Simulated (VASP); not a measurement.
Set up this calculation in VASP 6.6.1, as the native input.

```
Task                   : single point
Functional             : PBE
Potentials or basis    : VASP PAW PBE potentials, release 64 (Tb_3, B, Hg), 4f in core
Cutoff                 : 500 eV
k mesh                 : 10 × 8 × 6
Occupations            : gaussian, width 0.1 eV
Spin                   : no spin polarisation
Dipole correction      : no
Further INCAR settings : ALGO = Normal; EDIFF = 1e-06; NBANDS = 26
```

The structure of TbHgB4 lies in POSCAR:

```
TbHgB4
1.0
    3.2596284401      0.0000000000      0.0000000000
    0.0000000000      4.0094224933      0.0000000000
    0.0000000000      0.0000000000      5.4079488362
Tb B Hg
1 4 1
Direct
    0.5000000000      0.0000000000      0.5000000000
    0.0000000000      0.5000000000      0.6675947228
    0.5000000000      0.5000000000      0.1616989844
    0.5000000000      0.5000000000      0.8383010156
    0.0000000000      0.5000000000      0.3324052772
    0.0000000000      0.0000000000      0.0000000000
```

These files were run (other wordings do the same):

INCAR

```
PREC = Accurate ; ENCUT = 500
EDIFF = 1E-6 ; ISMEAR = 0
SIGMA = 0.1 ; LREAL = False
LASPH = True ; NELM = 200
ALGO = Normal ; ISIF = 2
LWAVE = False ; LCHARG = False
GGA = PE ; NBANDS = 26
GGA_COMPAT = False ; LMAXMIX = 6
```

KPOINTS

```
regular mesh
0
Gamma
  10 8 6
```

Potentials or basis: VASP PAW PBE potentials, release 64 (Tb_3, B, Hg), 4f in core.

Command:

```console
$ cat potpaw_PBE.64/Tb_3/POTCAR potpaw_PBE.64/B/POTCAR potpaw_PBE.64/Hg/POTCAR > POTCAR
$ mpirun -np 1 vasp_std > vasp.out
```

It gave:

```json
{
  "Pressure": "0.6 GPa",
  "Largest force": "0.011 eV/Å",
  "Band gap on the k mesh": "zero (an odd number of electrons rules out a gap without spin polarisation)"
}
```

Caveat: spin-orbit coupling is left out, which moves the levels of the heavy elements; the 4f electrons are frozen in the core, so they carry no moment and show no levels; an odd number of electrons without spin polarisation forces a metal; a magnetic or distorted state may lie lower.

It took 2 min on 1 thread of Intel(R) Xeon(R) Platinum 8488C (Sapphire Rapids), with other jobs on the host, peak memory 0.33 GiB.
